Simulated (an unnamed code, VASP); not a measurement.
**One calculation of Mg2SeS4, two programs**

The input INCAR:

```
SYSTEM = Mg2SeS4
PREC = Accurate
ENCUT = 520
EDIFF = 1E-7
ISMEAR = 0
SIGMA = 0.1
LREAL = .False.
LASPH = .True.
NELM = 100
ALGO = Normal
ISIF = 2
LWAVE = .False.
LCHARG = .False.
GGA = PE
NBANDS = 26
```

File KPOINTS:

```
Automatic mesh
0
Gamma
  6 6 6
  0 0 0
```

File POSCAR:

```
Mg2SeS4
1.0
    2.6185185000      1.5118023600      7.9283402000
   -2.6185185000      1.5118023600      7.9283402000
    0.0000000000     -3.0236047200      7.9283402000
Mg Se S
2 1 4
Direct
    0.0798500000      0.0798500000      0.0798500000
    0.9201500000      0.9201500000      0.9201500000
    0.0000000000      0.0000000000      0.0000000000
    0.3761500100      0.3761500100      0.3761500100
    0.6238499900      0.6238499900      0.6238499900
    0.2083300100      0.2083300100      0.2083300100
    0.7916699900      0.7916699900      0.7916699900
```

Input for the unnamed code:

```yaml
crystal:
  lattice:
    - [2.6185185, 1.51180236, 7.9283402]
    - [-2.6185185, 1.51180236, 7.9283402]
    - [0.0, -3.02360472, 7.9283402]
  atoms:
    - { symbol: Mg, position: [0.07985, 0.07985, 0.07985] }
    - { symbol: Mg, position: [0.92015, 0.92015, 0.92015] }
    - { symbol: Se, position: [0.0, 0.0, 0.0] }
    - { symbol: S, position: [0.37615001, 0.37615001, 0.37615001] }
    - { symbol: S, position: [0.62384999, 0.62384999, 0.62384999] }
    - { symbol: S, position: [0.20833001, 0.20833001, 0.20833001] }
    - { symbol: S, position: [0.79166999, 0.79166999, 0.79166999] }
basis:
  ecutwfc: 420
kpoints:
  mp_grid: { grid: [6, 6, 6] }
hamiltonian:
  xc: pbe
scf:
  occupations: { method: gaussian, width: 0.1 }
  lower_state_search: "off"
output:
  forces: true
  stress: true
  eigenvalues: true
```

Change from the starting cell: species swapped into the K4BeAs2 type (R-3m, No. 166).

Alike in both runs: task single point; functional PBE; k mesh 6 × 6 × 6; occupations gaussian, width 0.1 eV; no spin polarisation.

|  | VASP | unnamed code |
| --- | --- | --- |
| version | VASP 6.6.1 | unnamed code |
| potentials or method | VASP PAW PBE potentials, release 64 (Mg, Se, S) | scalar-relativistic, plane waves, PAW |
| plane-wave cutoff (eV) | 520 | 420 |
| valence electrons in the cell | 34 | 60 |

VASP gave:

```
gap on the k mesh at the Fermi level (eV)                     : none
pressure (GPa)                                                : 4.8
traceless stress, the component that is largest in VASP (GPa) : 28.78
rms of the force components (eV/Å)                            : 4.170
```

Problem. Which values does the unnamed code return?

Solution. gap on the k mesh at the Fermi level (eV): none; pressure (GPa): 4.6; traceless stress, the component that is largest in VASP (GPa): 28.40; rms of the force components (eV/Å): 4.116.

Atom by atom the forces differ by 0.055 eV/Å (rms over components). A gap of «none» marks a metal or a gap that the smearing closes. VASP's potentials hold 34 valence electrons a cell and the unnamed code's 60, so a difference there can come from the potentials and not from the codes.

Time and hardware:

- unnamed code: 6.9 s of wall time on 1 thread of an AMD EPYC 7B13 (Zen 3), started by `dft run input.yaml --threads 1 --pin off --max-ram 2560MiB --backend cpu --events-out ev --progress --plain --runs-dir out`.

Each run was timed once on a host shared with other jobs, which can slow it. A run may also have computed things that aren't shown. The unnamed code was a development build.
